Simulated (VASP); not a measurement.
Here is a VASP 6.6.1 calculation.

INCAR

```
PREC     = Accurate       # precision mode
ENCUT    = 520            # plane-wave cutoff, eV
EDIFF    = 1E-6           # SCF threshold, eV
ISMEAR   = -1             # smearing method
SIGMA    = 0.02           # smearing width, eV
LREAL    = Auto         
LASPH    = T              # aspherical terms in the spheres
NELM     = 60             # most SCF steps
ALGO     = Normal         # electronic algorithm
ISIF     = 2              # what is computed and relaxed
LWAVE    = F              # write WAVECAR
LCHARG   = F              # write CHGCAR
GGA      = PE             # functional
IBRION   = 2              # ionic algorithm
NSW      = 80             # ionic steps
EDIFFG   = -0.02          # ionic threshold
KPAR     = 4
```

The input KPOINTS:

```
regular mesh
0
Gamma
  4 4 4
```

Contents of POSCAR:

```
SiO2
1.0
    7.1600000000      0.0000000000      0.0000000000
    0.0000000000      7.1600000000      0.0000000000
    0.0000000000      0.0000000000      7.1600000000
Si O
8 16
Direct
    0.2550000000      0.2550000000      0.2550000000
    0.2450000000      0.7450000000      0.7550000000
    0.7550000000      0.2450000000      0.7450000000
    0.7450000000      0.7550000000      0.2450000000
    0.9920000000      0.9920000000      0.9920000000
    0.5080000000      0.0080000000      0.4920000000
    0.4920000000      0.5080000000      0.0080000000
    0.0080000000      0.4920000000      0.5080000000
    0.1250000000      0.1250000000      0.1250000000
    0.3750000000      0.8750000000      0.6250000000
    0.6250000000      0.3750000000      0.8750000000
    0.8750000000      0.6250000000      0.3750000000
    0.6600000000      0.6600000000      0.0620000000
    0.8400000000      0.3400000000      0.5620000000
    0.1600000000      0.8400000000      0.9380000000
    0.3400000000      0.1600000000      0.4380000000
    0.0620000000      0.6600000000      0.6600000000
    0.5620000000      0.8400000000      0.3400000000
    0.9380000000      0.1600000000      0.8400000000
    0.4380000000      0.3400000000      0.1600000000
    0.6600000000      0.0620000000      0.6600000000
    0.3400000000      0.5620000000      0.8400000000
    0.8400000000      0.9380000000      0.1600000000
    0.1600000000      0.4380000000      0.3400000000
```

Potentials or basis: VASP PAW PBE potentials, release 64 (Si, O).

Launch:

```bash
$ cat potpaw_PBE.64/Si/POTCAR potpaw_PBE.64/O/POTCAR > POTCAR
$ mpirun -np 4 vasp_std > vasp.out
```

What does it give for the energy gained by relaxing?

229.5 meV/atom.

What does it give for the band gap on the k mesh?

5.67 eV.

Forces on the atoms (eV/Å):
```
Si   0.001  0.001  0.001
Si  -0.001 -0.001  0.001
Si   0.001 -0.001 -0.001
Si  -0.001  0.001 -0.001
Si   0.008  0.008  0.008
Si  -0.008 -0.008  0.008
Si   0.008 -0.008 -0.008
Si  -0.008  0.008 -0.008
O   -0.004 -0.004 -0.004
O    0.004  0.004 -0.004
O   -0.004  0.004  0.004
O    0.004 -0.004  0.004
O    0.002 -0.017  0.005
O   -0.002  0.017  0.005
O    0.002  0.017 -0.005
O   -0.002 -0.017 -0.005
O    0.005  0.002 -0.017
O    0.005 -0.002  0.017
O   -0.005  0.002  0.017
O   -0.005 -0.002 -0.017
O   -0.017  0.005  0.002
O    0.017  0.005 -0.002
O    0.017 -0.005  0.002
O   -0.017 -0.005 -0.002
```

A k mesh can miss the band edges.

The PBE relaxation behind this (24 atoms in its input) took 24 min of wall time on 4 MPI ranks of Intel Xeon Platinum 8488C (Sapphire Rapids). The host was shared with other jobs, which can slow a run.
